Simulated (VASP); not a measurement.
Runs of VASP 6.6.1 on Bi. The structure is that of space group Im-3m (No. 229), or close to it. The cells are those of the table. This isn't the form of Bi at room conditions, which is rhombohedral.

| task | cell | gap on the mesh (eV) | pressure (GPa) |
| --- | --- | --- | --- |
| single point | a = 3.320 Å, angles 109.5°, 1 atom | none | 4.2 |
| single point | a = 3.355 Å, angles 109.5°, 1 atom | none | 1.8 |
| single point | a = 3.284 Å, angles 109.5°, 1 atom | none | (a) |
| relaxation of cell and atoms | relaxed from a = 3.402 Å, angles 109.5°, 1 atom | none | 0.0 |

Alike in all rows: level PBEsol; potentials or basis VASP PAW PBE potentials, release 64 (Bi_d); no spin polarisation; k mesh 16 × 16 × 16; cutoff (eV) 500; smearing gaussian 0.1 eV.

Question: Fill in the values left out.

Answer: (a) 7.0.

Caveats: the PAW data sets were made with another functional, which shifts forces and pressure a little; spin-orbit coupling is left out, which moves the levels of the heavy elements; the cell stands under pressure (at least some runs).

A k mesh can miss the band edges, and the runs leave out spin-orbit coupling on Bi.

A gap of «none» marks levels without a gap at the run's occupations.

Wall-clock times: PBEsol single point (3 runs), 22 to 31 s each; PBEsol cell relaxation, 4.4 min. They ran on one MPI rank of Intel Xeon (Emerald Rapids) or Intel Xeon 8481C. Launch command: `mpirun -np 1 vasp_std > vasp.out`. Each time covers all that its run computed. The hosts were shared with other jobs.
